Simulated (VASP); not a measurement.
# Ni (R-3m) in VASP: relaxation of cell and atoms with PBEsol

Aim: the relaxation of cell and atoms of Ni with PBEsol.

All numbers are computed with VASP 6.6.1; they aren't measurements. Logs are shortened: lines on timing, memory, paths and dates and some standing lists are left out, and cuts for length are marked.

## (1) The cell of the first run

The structure is trigonal, space group R-3m (No. 166). The conventional cell has a = 2.445 Å, b = 2.445 Å, c = 6.031 Å, α = 90.00°, β = 90.00°, γ = 120.00°. Ni (site symmetry -3m) has 12 Ni at 2.44 to 2.46 Å within 3.2 Å.

## (2) Relaxation of cell and atoms, PBEsol, collinear spin, ferromagnetic start

File INCAR:

```
PREC = Accurate
ENCUT = 600
EDIFF = 1E-6
ISMEAR = 0
SIGMA = 0.1
LREAL = F
LASPH = T
NELM = 150
ALGO = Fast
ISIF = 3
LWAVE = F
LCHARG = F
ISPIN = 2
MAGMOM = 0.72 0.72 0.72
LORBIT = 11
LMAXMIX = 4
GGA = PS
IBRION = 2
NSW = 65
EDIFFG = -0.01
KPAR = 4
```

File KPOINTS:

```
regular mesh
0
Gamma
  18 18 7
```

File POSCAR:

```
Ni
1.0
    2.4446813364      0.0000000000      0.0000000000
   -1.2223406682      2.1171561415      0.0000000000
    0.0000000000      0.0000000000      6.0314650437
Ni
3
Direct
    0.0000000000      0.0000000000      0.0000000000
    0.3333333333      0.6666666667      0.3333333333
    0.6666666667      0.3333333333      0.6666666667
```

Potentials or basis: VASP PAW PBE potentials, release 64 (Ni).

The run is started by

```console
$ cat potpaw_PBE.64/Ni/POTCAR > POTCAR
$ mpirun -np 4 vasp_std > vasp.out
```

OUTCAR:

```text
PREC = Accurate
   ENCUT = 600
   EDIFF = 1E-6
   ISMEAR = 0
   LREAL = F
   LASPH = T
   NELM = 150
   ISIF = 3
   ISPIN = 2
   LORBIT = 11
   GGA = PS
   IBRION = 2
   NSW = 65
   EDIFFG = -0.01

 ion  position               nearest neighbor table
   1  0.000  0.000  0.000-   2 2.46   3 2.46   3 2.46   2 2.46   3 2.46   2 2.46
   2  0.333  0.667  0.333-   1 2.46   1 2.46   1 2.46   3 2.46   3 2.46   3 2.46
   3  0.667  0.333  0.667-   1 2.46   1 2.46   1 2.46   2 2.46   2 2.46   2 2.46

  LATTYP: Found a hexagonal cell.
 ALAT       =     2.4446813364
 C/A-ratio  =     2.4671784228

  Lattice vectors:

 A1 = (   2.4446813364,   0.0000000000,   0.0000000000)
 A2 = (  -1.2223406682,   2.1171561415,   0.0000000000)
 A3 = (   0.0000000000,   0.0000000000,   6.0314650437)

Analysis of symmetry for initial positions (statically):
=====================================================================
 Subroutine PRICEL returns following result:

  LATTYP: Found a trigonal (rhomboedric) cell.
 ALAT       =     2.4564647378
 COS(alpha) =     0.5047853891

  Lattice vectors:

 A1 = (   1.2223406681,  -0.7057187138,   2.0104883477)
 A2 = (  -0.0000000001,   1.4114374277,   2.0104883477)
 A3 = (  -1.2223406680,  -0.7057187140,   2.0104883483)

   3 primitive cells build up your supercell.

 Routine SETGRP: Setting up the symmetry group for a
 hexagonal supercell.

 Subroutine GETGRP returns: Found 12 space group operations
 (whereof 12 operations were pure point group operations)
 out of a pool of 24 trial point group operations.

The static configuration has the point symmetry D_3d.

Analysis of symmetry for dynamics (positions and initial velocities):
=====================================================================
 Subroutine PRICEL returns following result:

  LATTYP: Found a trigonal (rhomboedric) cell.
 ALAT       =     2.4564647378
 COS(alpha) =     0.5047853891

  Lattice vectors:

 A1 = (   1.2223406681,  -0.7057187138,   2.0104883477)
 A2 = (  -0.0000000001,   1.4114374277,   2.0104883477)
 A3 = (  -1.2223406680,  -0.7057187140,   2.0104883483)

   3 primitive cells build up your supercell.

 Routine SETGRP: Setting up the symmetry group for a
 hexagonal supercell.

 Subroutine GETGRP returns: Found 12 space group operations
 (whereof 12 operations were pure point group operations)
 out of a pool of 24 trial point group operations.

The dynamic configuration has the point symmetry D_3d.

Analysis of structural, dynamic, and magnetic symmetry:
=====================================================================
 Subroutine PRICEL returns following result:

  LATTYP: Found a trigonal (rhomboedric) cell.
 ALAT       =     2.4564647378
 COS(alpha) =     0.5047853891

  Lattice vectors:

 A1 = (   1.2223406681,  -0.7057187138,   2.0104883477)
 A2 = (  -0.0000000001,   1.4114374277,   2.0104883477)
 A3 = (  -1.2223406680,  -0.7057187140,   2.0104883483)

   3 primitive cells build up your supercell.

 Routine SETGRP: Setting up the symmetry group for a
 hexagonal supercell.

 Subroutine GETGRP returns: Found 12 space group operations
 (whereof 12 operations were pure point group operations)
 out of a pool of 24 trial point group operations.

The overall configuration has the point symmetry D_3d.

 Subroutine INISYM returns: Found 12 space group operations
 (whereof 12 operations are pure point group operations),
 and found     3 'primitive' translations

----------------------------------------------------------------------------------------

                                     Primitive cell

  volume of cell :      10.4058

  direct lattice vectors                    reciprocal lattice vectors
     1.222340668 -0.705718714  2.010488348     0.409051268 -0.236165859  0.165797197
    -0.000000000  1.411437428  2.010488348    -0.000000000  0.472331719  0.165797197
    -1.222340668 -0.705718714  2.010488348    -0.409051268 -0.236165860  0.165797197

  length of vectors
     2.456464738  2.456464738  2.456464738     0.500585621  0.500585621  0.500585621

  position of ions in fractional coordinates (direct lattice)
     0.000000000  0.000000000  0.000000000

  ion indices of the primitive-cell ions
   primitive index   ion index
                 1           1

----------------------------------------------------------------------------------------

 KPOINTS: regular mesh

Automatic generation of k-mesh.
 Grid dimensions read from file:
 generate k-points for:   18   18    7

 Generating k-lattice:

  Cartesian coordinates                     Fractional coordinates (reciprocal lattice)
     0.022725070  0.013120326  0.000000000     0.055555556  0.000000000  0.000000000
     0.000000000  0.026240651  0.000000000     0.000000000  0.055555556  0.000000000
     0.000000000  0.000000000  0.023685314     0.000000000  0.000000000  0.142857143

  Length of vectors
     0.026240651  0.026240651  0.023685314

  Shift w.r.t. Gamma in fractional coordinates (k-lattice)
     0.000000000  0.000000000  0.000000000

 Subroutine IBZKPT returns following result:
 ===========================================

 Found    229 irreducible k-points:

 Following reciprocal coordinates:
            Coordinates               Weight
  0.000000  0.000000  0.000000      1.000000
  0.055556 -0.000000  0.000000      6.000000
  0.111111 -0.000000  0.000000      6.000000
  0.166667 -0.000000  0.000000      6.000000
  0.222222 -0.000000  0.000000      6.000000
  0.277778 -0.000000  0.000000      6.000000
[... 16 lines left out ...]
  0.333333  0.111111  0.000000     12.000000
  0.388889  0.111111  0.000000     12.000000
 [... further k-points ...]
   k-points           NKPTS =    229   k-points in BZ     NKDIM =    229   number of bands    NBANDS=     20
   number of dos      NEDOS =    301   number of ions     NIONS =      3
   total plane-waves  NPLWV =  19200
   dimension x,y,z NGX =    20 NGY =   20 NGZ =   48
   dimension x,y,z NGXF=    40 NGYF=   40 NGZF=   96
   ions per type =               3
   NGX,Y,Z   is equivalent  to a cutoff of  13.60, 13.60, 13.23 a.u.
   NGXF,Y,Z  is equivalent  to a cutoff of  27.20, 27.20, 26.46 a.u.
 SYSTEM =  unknown system
   PREC   = accura    normal or accurate (medium, high low for compatibility)
   ISTART =      0    job   : 0-new  1-cont  2-samecut
   ICHARG =      2    charge: 1-file 2-atom 10-const
   ISPIN  =      2    spin polarized calculation?
   LNONCOLLINEAR =      F non collinear calculations
   LSORBIT =      F    spin-orbit coupling
   LASPH  =      T    aspherical Exc in radial PAW
   ENCUT  =  600.0 eV  44.10 Ry    6.64 a.u.   4.88  4.88 12.05*2*pi/ulx,y,z
   NELM   =    150;   NELMIN=  2; NELMDL= -5     # of ELM steps
   EDIFF  = 0.1E-05   stopping-criterion for ELM
   LREAL  =      F    real-space projection
   EDIFFG = -.1E-01   stopping-criterion for IOM
   NSW    =     65    number of steps for IOM
   IBRION =      2    ionic relax: 0-MD 1-quasi-New 2-CG
   NFREE  =      1    steps in history (QN), initial steepest desc. (CG)
   ISIF   =      3    stress and relaxation
   ISYM   =      2    0-nonsym 1-usesym 2-fastsym
   POTIM  = 0.5000    time-step for ionic-motion
   TEBEG  =    0.0;   TEEND  =   0.0 temperature during run
   PSTRESS=    0.0 pullay stress
   NELECT =      30.0000    total number of electrons
   NUPDOWN=      -1.0000    fix difference up-down
   EMIN   =  10.00;   EMAX   =-10.00  energy-range for DOS
   EFERMI =   0.00;   METHOD = LEGACY
   ISMEAR =     0;   SIGMA  =   0.10  broadening in eV -4-tet -1-fermi 0-gaus
   EFERMI_NEDOS =   21; number of points for ismear=-14 and -15
   IALGO  =     68    algorithm
   IMIX   =      4    mixing-type and parameters
     AMIX     =   0.40;   BMIX     =  1.00
     AMIX_MAG =   1.60;   BMIX_MAG =  1.00
  volume/ion in A,a.u.               =      10.41        70.22
  Fermi-wavevector in a.u.,A,eV,Ry     =   1.615533  3.052915 35.510499  2.609948
  Thomas-Fermi vector in A             =   2.710266
   LORBIT       =     11    0 simple, 1 ext, 2 COOP (PROOUT), +10 PAW based schemes
   GGA     = PS    functional components
   LHFCALC =     F    Hartree Fock is set to
   AEXX    =    0.0000 exact exchange contribution
   IVDW    =     0    specifies the selected vdW correction
   LEPSILON=     F    determine dielectric tensor
   LRPA    =     F    only Hartree local field effects (RPA)
 conjugate gradient relaxation of ions
 spin polarized calculation
 RMM-DIIS sequential band-by-band and
 Gauss-broadening in eV      SIGMA  =   0.10
  energy-cutoff  :      600.00
  volume of cell :       31.22
 maximum number of plane-waves:      1060
   NGX =  9   NGY =  9   NGZ = 25

--------------------------------------- Ionic step        1  -------------------------------------------

 number of electron      29.9999992 magnetization       1.8443590

 Free energy of the ion-electron system (eV)
  ---------------------------------------------------
  ext. energy  EPLUGINS =         0.00000000
  ---------------------------------------------------
  free energy    TOTEN  =       -18.41936743 eV

  energy without entropy =      -18.39434451  energy(sigma->0) =      -18.40685597

------------------------ aborting loop because EDIFF is reached ----------------------------------------

  FORCE on cell =-STRESS in cart. coord.  units (eV):
  Direction    XX          YY          ZZ          XY          YZ          ZX
  --------------------------------------------------------------------------------------
  -------------------------------------------------------------------------------------
  Total        0.0055613      0.0055613     -0.3784876      0.0000000      0.0000000      0.0000000
  in kB        0.2854209      0.2854209    -19.4251441      0.0000000      0.0000000      0.0000000
  external PRESSURE =      -6.2847674 kB  Pullay stress =       0.0000000 kB
[... 133 lines left out ...]
  energy  without entropy=      -18.3954348389  energy(sigma->0) =      -18.40789052

--------------------------------------- Ionic step        5  -------------------------------------------

 number of electron      29.9999987 magnetization       1.8409022

 Free energy of the ion-electron system (eV)
  ---------------------------------------------------
  ext. energy  EPLUGINS =         0.00000000
  ---------------------------------------------------
  free energy    TOTEN  =       -18.42043099 eV

  energy without entropy =      -18.39542518  energy(sigma->0) =      -18.40792809

 E-fermi :   9.8659     XC(G=0): -13.7170

 val. band max:        9.8657927176   @ k =   0.0556  -0.0000   0.0000
 cond. band min:       9.8676186125   @ k =   0.4444   0.0556   0.1429
 fundamental gap:      0.0018258949
 Fermi energy:         9.8659319182

 spin component 1

 k-point     1 :       0.0000    0.0000    0.0000
  band No.  band energies     occupation
      1       0.4751      1.00000
      2       3.9986      1.00000
      3       3.9986      1.00000
      4       7.3078      1.00000
      5       7.3078      1.00000
      6       7.3221      1.00000
[... 12 lines left out ...]
     19      20.7407      0.00000
[... 515 lines left out ...]
      6       6.8474      1.00000
[... 12 lines left out ...]
     19      16.2312      0.00000
     20      18.8438      0.00000

 [... further k-points ...]

 spin component 2

 k-point     1 :       0.0000    0.0000    0.0000
  band No.  band energies     occupation
      1       0.4675      1.00000
      2       4.1345      1.00000
      3       4.1345      1.00000
      4       7.7443      1.00000
      5       7.7443      1.00000
      6       8.0312      1.00000
[... 12 lines left out ...]
     19      20.9662      0.00000
[... 560 lines left out ...]
  FREE ENERGIE OF THE ION-ELECTRON SYSTEM (eV)
  ---------------------------------------------------
  free  energy   TOTEN  =       -18.4204309919 eV

  energy  without entropy=      -18.3954251841  energy(sigma->0) =      -18.40792809

 reached required accuracy - stopping structural energy minimisation

 total charge

# of ion       s       p       d       tot
------------------------------------------
    1        0.521   0.546   8.334   9.401
    2        0.521   0.546   8.334   9.401
    3        0.521   0.546   8.334   9.401
--------------------------------------------------
tot          1.563   1.639  25.002  28.204

 magnetization (x)

# of ion       s       p       d       tot
------------------------------------------
    1       -0.006  -0.023   0.649   0.619
    2       -0.006  -0.023   0.649   0.619
    3       -0.006  -0.023   0.649   0.619
--------------------------------------------------
tot         -0.019  -0.070   1.946   1.857
```

It took 4.2 min on 4 MPI ranks of Oxide Virtual Turin-like, shared host; peak memory 0.33 GiB.

What came out:

- Free energy: -18.4204 eV
- Relaxed volume: 10.38 Å³/atom
- Relaxed cell: a = 2.448 Å, b = 2.448 Å, c = 5.998 Å, α = 90.00°, β = 90.00°, γ = 120.00°
- Space group after relaxing (to 0.1 Å): Fm-3m (No. 225)
- Energy gained by relaxing: 0.4 meV/atom
- Ionic steps: 5
- Pressure after relaxing: -0.1 GPa
- Net moment: 1.84 μB per cell
- Site moments: Ni +0.62 μB
- Valence electrons inside the program's atomic spheres: Ni 9.40

The path:
| step | energy change (eV) | largest force (eV/Å) | pressure (GPa) | volume (Å³) |
| --- | --- | --- | --- | --- |
| 1 | 0.0000 | 0.0000 | -0.63 | 31.22 |
| 2 | -0.0009 | 0.0000 | 0.52 | 31.03 |
| 3 | -0.0010 | 0.0000 | 0.39 | 31.07 |
| 4 | -0.0010 | 0.0000 | 0.31 | 31.07 |
| 5 | -0.0011 | 0.0000 | -0.11 | 31.14 |

Final structure:
```cif
data_structure
_symmetry_space_group_name_H-M 'P 1'
_symmetry_Int_Tables_number 1
_cell_length_a 2.4483
_cell_length_b 2.4483
_cell_length_c 5.9985
_cell_angle_alpha 90.000
_cell_angle_beta 90.000
_cell_angle_gamma 120.000
_cell_volume 31.14
loop_
_atom_site_label
_atom_site_type_symbol
_atom_site_fract_x
_atom_site_fract_y
_atom_site_fract_z
_atom_site_occupancy
Ni1 Ni 0.00000 0.00000 0.00000 1
Ni2 Ni 0.33333 0.66667 0.33333 1
Ni3 Ni 0.66667 0.33333 0.66667 1
```

Levels at points of the mesh, in eV from the Fermi level:
Spin up:
| k point | band 12 | band 13 | band 14 | band 15 | band 16 | band 17 | band 18 | band 19 | band 20 |
| --- | --- | --- | --- | --- | --- | --- | --- | --- | --- |
| (0.00, 0.00, 0.00) | -2.39 | -1.29 | -1.29 | -0.94 | -0.94 | -0.94 | -0.94 | 10.87 | 10.87 |
| (0.50, 0.00, 0.00) | -0.55 | -0.53 | -0.42 | -0.42 | 1.73 | 1.73 | 2.42 | 7.13 | 7.13 |
Spin down:
```
           k point  band 12  band 13  band 14  band 15  band 16  band 17
(0.00, 0.00, 0.00)    -1.76    -0.69    -0.69    -0.24    -0.24    -0.24
(0.50, 0.00, 0.00)     0.19     0.19     0.39     0.39     2.10     2.10
```

Caveat: the PAW data sets were made with another functional, which shifts forces and pressure a little.
